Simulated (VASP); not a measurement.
The system is Cu.

```
Cu
1.0
     0.00000    1.80750    1.80750
     1.80750    0.00000    1.80750
     1.80750    1.80750    0.00000
Cu
1
Direct
  0.00000 0.00000 0.00000
```

```yaml
Program: VASP 6.6.1
Task: relaxation of cell and atoms
Functional: PBEsol
Potentials_or_basis: VASP PAW PBE potentials, release 64 (Cu)
Cutoff: 600 eV
k_mesh: 10 × 10 × 10
Occupations: gaussian, width 0.1 eV
Spin: no spin polarisation
```

At the start: pressure -5.6 GPa; volume 11.81 Å³/atom.

Q: Where does the relaxation end?

A: Over 3 steps the energy falls by 8.1 meV/atom and the volume is 11.37 Å³/atom (-3.7 %); space group Fm-3m (No. 225, to 0.1 Å) before and after.

The path:
| step | energy change (eV) | largest force (eV/Å) | pressure (GPa) | volume (Å³) |
| --- | --- | --- | --- | --- |
| 1 | 0.0000 | 0.0000 | -5.60 | 11.81 |
| 2 | -0.0052 | 0.0000 | 3.81 | 11.12 |
| 3 | -0.0081 | 0.0000 | 0.00 | 11.37 |

Final structure:
```
Cu
1.0
     0.00000    1.78465    1.78465
     1.78465    0.00000    1.78465
     1.78465    1.78465    0.00000
Cu
1
Direct
  0.00000 0.00000 0.00000
```

Caveat: the PAW data sets were made with another functional, which shifts forces and pressure a little.

Run time: the PBEsol cell relaxation behind this took 16 s (wall time) on one MPI rank of Intel Xeon 8481C. Launch command: `mpirun -np 1 vasp_std > vasp.out`. The host was shared with other jobs, which can slow a run.
